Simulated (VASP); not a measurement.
# CsDyPt (P-6m2) in VASP: a series of runs

CsDyPt is run at these levels: PBE; tasks: single point.

Everything below comes from runs of VASP 6.6.1. Logs are shortened: lines on timing, memory, paths and dates and some standing lists are left out, and cuts for length are marked.

### 1 The cell of the first run

Symmetry: P-6m2, No. 187, hexagonal system. The conventional cell has a = 4.894 Å, b = 4.894 Å, c = 4.906 Å, α = 90.00°, β = 90.00°, γ = 120.00°. Within 3.8 Å of Cs (site symmetry -6m2) lie 3 Pt at 2.83 Å and 6 Dy at 3.74 Å. Dy (site symmetry -6m2) has 6 Cs at 3.74 Å and 6 Pt at 3.74 Å and 8 Dy at 4.89 to 4.91 Å within 5.0 Å. Pt (site symmetry -6m2) has 3 Cs at 2.83 Å and 6 Dy at 3.74 Å within 3.8 Å.

The cell was generated, and may not be a known phase.

### 2 Single point, PBE

INCAR

```
  ALGO = Normal
  EDIFF = 1E-6
  ENCUT = 500
  GGA = PE
  GGA_COMPAT = F
  ISIF = 2
  ISMEAR = 0
  LASPH = T
  LCHARG = F
  LMAXMIX = 6
  LREAL = F
  LWAVE = F
  NBANDS = 21
  NELM = 200
  PREC = Accurate
  SIGMA = 0.1
```

KPOINTS

```
k-points
0
Gamma
  6 6 4
```

POSCAR

```
CsDyPt
1.0
    4.8937338700      0.0000000000      0.0000000000
   -2.4468669400      4.2380978500      0.0000000000
    0.0000000000      0.0000000000      4.9059508400
Cs Dy Pt
1 1 1
Direct
    0.3333333300      0.6666666700      0.5000000000
    0.6666666700      0.3333333300      0.0000000000
    0.0000000000      0.0000000000      0.5000000000
```

Potentials or basis: VASP PAW PBE potentials, release 64 (Cs_sv, Dy_3, Pt), 4f in core.

Run with:

```console
$ cat potpaw_PBE.64/Cs_sv/POTCAR potpaw_PBE.64/Dy_3/POTCAR potpaw_PBE.64/Pt/POTCAR > POTCAR
$ mpirun -np 1 vasp_std > vasp.out
```

OUTCAR:

```text
EDIFF = 1E-6
   ENCUT = 500
   GGA = PE
   ISIF = 2
   ISMEAR = 0
   LASPH = T
   LREAL = F
   NELM = 200
   PREC = Accurate

 ion  position               nearest neighbor table
   1  0.333  0.667  0.500-   3 2.83   3 2.83   3 2.83
   2  0.667  0.333  0.000-
   3  0.000  0.000  0.500-   1 2.83   1 2.83   1 2.83

  LATTYP: Found a hexagonal cell.
 ALAT       =     4.8937338700
 C/A-ratio  =     1.0024964517

  Lattice vectors:

 A1 = (   4.8937338700,   0.0000000000,   0.0000000000)
 A2 = (  -2.4468669400,   4.2380978500,   0.0000000000)
 A3 = (   0.0000000000,   0.0000000000,   4.9059508400)

Analysis of symmetry for initial positions (statically):
=====================================================================
 Subroutine PRICEL returns:
 Original cell was already a primitive cell.

 Routine SETGRP: Setting up the symmetry group for a
 hexagonal supercell.

 Subroutine GETGRP returns: Found 12 space group operations
 (whereof 12 operations were pure point group operations)
 out of a pool of 24 trial point group operations.

The static configuration has the point symmetry D_3h.

Analysis of symmetry for dynamics (positions and initial velocities):
=====================================================================
 Subroutine PRICEL returns:
 Original cell was already a primitive cell.

 Routine SETGRP: Setting up the symmetry group for a
 hexagonal supercell.

 Subroutine GETGRP returns: Found 12 space group operations
 (whereof 12 operations were pure point group operations)
 out of a pool of 24 trial point group operations.

The dynamic configuration has the point symmetry D_3h.

 Subroutine INISYM returns: Found 12 space group operations
 (whereof 12 operations are pure point group operations),
 and found     1 'primitive' translations

----------------------------------------------------------------------------------------

                                     Primitive cell

  volume of cell :     101.7500

  direct lattice vectors                    reciprocal lattice vectors
     4.893733870  0.000000000  0.000000000     0.204342947  0.117977456  0.000000000
    -2.446866940  4.238097850  0.000000000     0.000000000  0.235954911  0.000000000
     0.000000000  0.000000000  4.905950840     0.000000000  0.000000000  0.203834085

  length of vectors
     4.893733870  4.893733872  4.905950840     0.235954911  0.235954911  0.203834085
[... 76 lines left out ...]
   LASPH  =      T    aspherical Exc in radial PAW
   ENCUT  =  500.0 eV  36.75 Ry    6.06 a.u.   8.92  8.92  8.94*2*pi/ulx,y,z
   NELM   =    200;   NELMIN=  2; NELMDL= -5     # of ELM steps
   EDIFF  = 0.1E-05   stopping-criterion for ELM
   LREAL  =      F    real-space projection
   EDIFFG = 0.1E-04   stopping-criterion for IOM
   NSW    =      0    number of steps for IOM
   IBRION =     -1    ionic relax: 0-MD 1-quasi-New 2-CG
   NFREE  =      0    steps in history (QN), initial steepest desc. (CG)
   ISIF   =      2    stress and relaxation
   ISYM   =      2    0-nonsym 1-usesym 2-fastsym
   POTIM  = 0.5000    time-step for ionic-motion
   TEBEG  =    0.0;   TEEND  =   0.0 temperature during run
   PSTRESS=    0.0 pullay stress
   NELECT =      28.0000    total number of electrons
   NUPDOWN=      -1.0000    fix difference up-down
   EMIN   =  10.00;   EMAX   =-10.00  energy-range for DOS
   EFERMI =   0.00;   METHOD = LEGACY
   ISMEAR =     0;   SIGMA  =   0.10  broadening in eV -4-tet -1-fermi 0-gaus
   EFERMI_NEDOS =   21; number of points for ismear=-14 and -15
   IALGO  =     38    algorithm
   IMIX   =      4    mixing-type and parameters
     AMIX     =   0.40;   BMIX     =  1.00
     AMIX_MAG =   1.60;   BMIX_MAG =  1.00
  volume/ion in A,a.u.               =      33.92       228.88
  Fermi-wavevector in a.u.,A,eV,Ry     =   1.064836  2.012248 15.427312  1.133875
  Thomas-Fermi vector in A             =   2.200368
   LORBIT       =      0    0 simple, 1 ext, 2 COOP (PROOUT), +10 PAW based schemes
   GGA     = PE    functional components
   LHFCALC =     F    Hartree Fock is set to
   AEXX    =    0.0000 exact exchange contribution
   IVDW    =     0    specifies the selected vdW correction
   LEPSILON=     F    determine dielectric tensor
   LRPA    =     F    only Hartree local field effects (RPA)
 non-spin polarized calculation
 Gauss-broadening in eV      SIGMA  =   0.10
  energy-cutoff  :      500.00
  volume of cell :      101.75
 maximum number of plane-waves:      2622
 NGX is ok and might be reduce to    36

 number of electron      27.9999998 magnetization

 Free energy of the ion-electron system (eV)
  ---------------------------------------------------
  ext. energy  EPLUGINS =         0.00000000
  ---------------------------------------------------
  free energy    TOTEN  =        -8.83491980 eV

  energy without entropy =       -8.82998874  energy(sigma->0) =       -8.83245427

 E-fermi :   3.6696     XC(G=0):  -9.3705

 val. band max:        3.6051612771   @ k =   0.0000   0.0000   0.0000
 cond. band min:       3.7759543319   @ k =   0.1667   0.1667   0.0000
 fundamental gap:      0.1707930549
 Fermi energy:         3.6696262457

 k-point     1 :       0.0000    0.0000    0.0000
  band No.  band energies     occupation
      1     -21.6655      2.00000
      2     -21.5594      2.00000
      3     -21.5594      2.00000
      4     -18.5095      2.00000
      5      -5.8672      2.00000
      6      -5.8672      2.00000
[... 493 lines left out ...]
     20       5.6697      0.00000
     21       6.6925      0.00000

------------------------ aborting loop because EDIFF is reached ----------------------------------------

  FORCE on cell =-STRESS in cart. coord.  units (eV):
  Direction    XX          YY          ZZ          XY          YZ          ZX
  --------------------------------------------------------------------------------------
  -------------------------------------------------------------------------------------
  Total        0.8145597      0.8145597     -2.9078232     -0.0000000      0.0000000      0.0000000
  in kB       12.8262295     12.8262295    -45.7871971     -0.0000000      0.0000000      0.0000000
  external PRESSURE =      -6.7115794 kB  Pullay stress =       0.0000000 kB

 VOLUME and BASIS-vectors are now :
 -----------------------------------------------------------------------------
  energy-cutoff  :      500.00
  volume of cell :      101.75
      direct lattice vectors                 reciprocal lattice vectors
     4.893733870  0.000000000  0.000000000     0.204342947  0.117977456  0.000000000
    -2.446866940  4.238097850  0.000000000     0.000000000  0.235954911  0.000000000
     0.000000000  0.000000000  4.905950840     0.000000000  0.000000000  0.203834085

 POSITION                                       TOTAL-FORCE (eV/Angst)
 -----------------------------------------------------------------------------------
     -0.00000      2.82540      2.45298         0.000000      0.000000      0.000000
      2.44687      1.41270      0.00000        -0.000000      0.000000      0.000000
      0.00000      0.00000      2.45298        -0.000000      0.000000      0.000000
 -----------------------------------------------------------------------------------
    total drift:                                0.000007     -0.000004      0.000000

  FREE ENERGIE OF THE ION-ELECTRON SYSTEM (eV)
  ---------------------------------------------------
  free  energy   TOTEN  =        -8.8349198033 eV

  energy  without entropy=       -8.8299887434  energy(sigma->0) =       -8.83245427
```

Run time: 47 s. Hardware: 1 thread of Intel Xeon 6975P-C (Granite Rapids), shared host; peak memory 0.23 GiB.

Results:

| Property | Result |
| --- | --- |
| Free energy | -8.8349 eV |
| Pressure | -0.7 GPa |
| Band gap on the k mesh | zero (bands 14 and 15 overlap by 0.05 eV) |

Levels at points of the mesh, in eV from the Fermi level:
| k point | band 12 | band 13 | band 14 | band 15 | band 16 | band 17 |
| --- | --- | --- | --- | --- | --- | --- |
| (0.00, 0.00, 0.00) | -1.75 | -1.75 | -0.06 | 0.78 | 0.78 | 1.14 |
| (0.50, 0.00, 0.00) | -2.22 | -1.29 | -0.68 | 0.20 | 0.47 | 1.39 |
| (0.00, 0.00, 0.50) | -1.79 | -1.79 | -1.28 | 0.41 | 0.41 | 0.88 |
| (0.50, 0.00, 0.50) | -1.92 | -1.33 | -0.92 | 1.24 | 1.49 | 1.66 |

Caveat: the stress differs along the axes, from -5 to 1 GPa; spin-orbit coupling is left out, which moves the levels of the heavy elements; the 4f electrons are frozen in the core, so they carry no moment and show no levels. Spin polarisation is off, so any magnetic state and its effect on volume and gap are missing.

### 3 Single point, PBE

This run uses another cell than the first one, of 27.64 Å³/atom.

INCAR

```
SYSTEM = CsDyPt
PREC = Accurate ; ENCUT = 500
EDIFF = 1E-6 ; ISMEAR = 0
SIGMA = 0.1 ; LREAL = .FALSE.
LASPH = .TRUE. ; NELM = 200
ALGO = Normal ; ISIF = 2
LWAVE = .FALSE. ; LCHARG = .FALSE.
GGA = PE ; NBANDS = 21
GGA_COMPAT = .FALSE. ; LMAXMIX = 6
```

KPOINTS

```
Automatic mesh
0
G
  12 12 10
  0 0 0
```

POSCAR

```
CsDyPt
1.0
    5.3296207201      0.0000000031      0.0000000000
   -2.6648103628      4.6155869346      0.0000000000
    0.0000000000      0.0000000000      3.3703292335
Cs Dy Pt
1 1 1
Direct
    0.3333333333      0.6666666667      0.5000000000
    0.6666666667      0.3333333333      0.0000000000
    0.0000000000      0.0000000000      0.5000000000
```

Potentials or basis: VASP PAW PBE potentials, release 64 (Cs_sv, Dy_3, Pt), 4f in core.

Run with:

```console
$ cat potpaw_PBE.64/Cs_sv/POTCAR potpaw_PBE.64/Dy_3/POTCAR potpaw_PBE.64/Pt/POTCAR > POTCAR
$ mpirun -np 1 vasp_std > vasp.out
```

Wall time 3.4 min (1 thread of Intel Xeon 6975P-C (Granite Rapids), shared host); peak memory 0.36 GiB.

It converged, with:

```yaml
Free_energy: -9.9059 eV
Pressure: 0.5 GPa
Band_gap_on_the_k_mesh: zero (bands 14 and 15 overlap by 0.54 eV)
```

Stress tensor (GPa, compression positive):
```
0.57 0.00 0.00
0.00 0.57 0.00
0.00 0.00 0.35
```

Levels at points of the mesh, in eV from the Fermi level:
| k point | band 12 | band 13 | band 14 | band 15 | band 16 | band 17 |
| --- | --- | --- | --- | --- | --- | --- |
| (0.00, 0.00, 0.00) | -1.96 | -1.96 | -0.63 | 0.05 | 0.05 | 1.58 |
| (0.50, 0.00, 0.00) | -2.01 | -1.87 | -1.56 | 0.01 | 0.36 | 1.50 |
| (0.00, 0.00, 0.50) | -2.40 | -0.56 | -0.36 | -0.36 | 0.05 | 0.45 |
| (0.50, 0.00, 0.50) | -2.39 | -1.18 | -0.39 | 0.67 | 0.87 | 1.26 |

Caveat: spin-orbit coupling is left out, which moves the levels of the heavy elements; the 4f electrons are frozen in the core, so they carry no moment and show no levels.

### 4 Single point, PBE

This run uses another cell than the first one, of 27.68 Å³/atom.

INCAR

```
PREC = Accurate
ENCUT = 500
EDIFF = 1E-6
ISMEAR = 0
SIGMA = 0.1
LREAL = False
LASPH = True
NELM = 200
ALGO = Normal
ISIF = 2
LWAVE = False
LCHARG = True
GGA = PE
LELF = True
LVHAR = True
NBANDS = 21
GGA_COMPAT = False
LMAXMIX = 6
```

KPOINTS

```
Automatic mesh
0
Gamma
  12 12 14
```

POSCAR

```
CsDyPt
1.0
    5.3327818738      0.0000000031      0.0000000000
   -2.6663909396      4.6183245740      0.0000000000
    0.0000000000      0.0000000000      3.3714926943
Cs Dy Pt
1 1 1
Direct
    0.3333333333      0.6666666667      0.5000000000
    0.6666666667      0.3333333333      0.0000000000
    0.0000000000      0.0000000000      0.5000000000
```

Run with:

```console
$ cat potpaw_PBE.64/Cs_sv/POTCAR potpaw_PBE.64/Dy_3/POTCAR potpaw_PBE.64/Pt/POTCAR > POTCAR
$ mpirun -np 1 vasp_std > vasp.out
```

It took 4.7 min on 1 thread of Intel Xeon 6975P-C (Granite Rapids), shared host; peak memory 0.42 GiB.

It converged, with:

* Free energy: -9.9054 eV
* Pressure: 0.5 GPa
* Band gap on the k mesh: zero (bands 14 and 15 overlap by 0.58 eV)

Stress tensor (GPa, compression positive):
```
0.55 0.00 0.00
0.00 0.55 0.00
0.00 0.00 0.34
```

Levels at points of the mesh, in eV from the Fermi level:
| k point | band 12 | band 13 | band 14 | band 15 | band 16 | band 17 |
| --- | --- | --- | --- | --- | --- | --- |
| (0.00, 0.00, 0.00) | -1.94 | -1.94 | -0.61 | 0.07 | 0.07 | 1.59 |
| (0.50, 0.00, 0.00) | -1.99 | -1.85 | -1.54 | 0.03 | 0.38 | 1.51 |
| (0.00, 0.00, 0.50) | -2.38 | -0.54 | -0.35 | -0.35 | 0.07 | 0.47 |
| (0.50, 0.00, 0.50) | -2.37 | -1.16 | -0.38 | 0.68 | 0.88 | 1.27 |

Caveat: spin-orbit coupling is left out, which moves the levels of the heavy elements; the 4f electrons are frozen in the core, so they carry no moment and show no levels. Spin polarisation is off, so any magnetic state and its effect on volume and gap are missing.

### 5 Overview

| cell | k mesh | gap on the mesh (eV) | pressure (GPa) |
| --- | --- | --- | --- |
| a = 4.894, b = 4.894, c = 4.906 Å, angles 90.0, 90.0, 120.0°, 3 atoms | 6 × 6 × 4 | none | -0.7 |
| a = 5.330, b = 5.330, c = 3.370 Å, angles 90.0, 90.0, 120.0°, 3 atoms | 12 × 12 × 10 | none | 0.5 |
| a = 5.333, b = 5.333, c = 3.371 Å, angles 90.0, 90.0, 120.0°, 3 atoms | 12 × 12 × 14 | none | 0.5 |

Alike in all rows: task single point; level PBE; potentials or basis VASP PAW PBE potentials, release 64 (Cs_sv, Dy_3, Pt), 4f in core; no spin polarisation; cutoff (eV) 500; smearing gaussian 0.1 eV.

Caveats: spin-orbit coupling is left out, which moves the levels of the heavy elements; the 4f electrons are frozen in the core, so they carry no moment and show no levels; the stress differs along the axes, from -5 to 1 GPa (at least some runs).

Total energies depend on the potentials used, so only differences within one code and one set of settings carry meaning.

The gap in the log of VASP goes by the Fermi energy; the results here count the filled bands.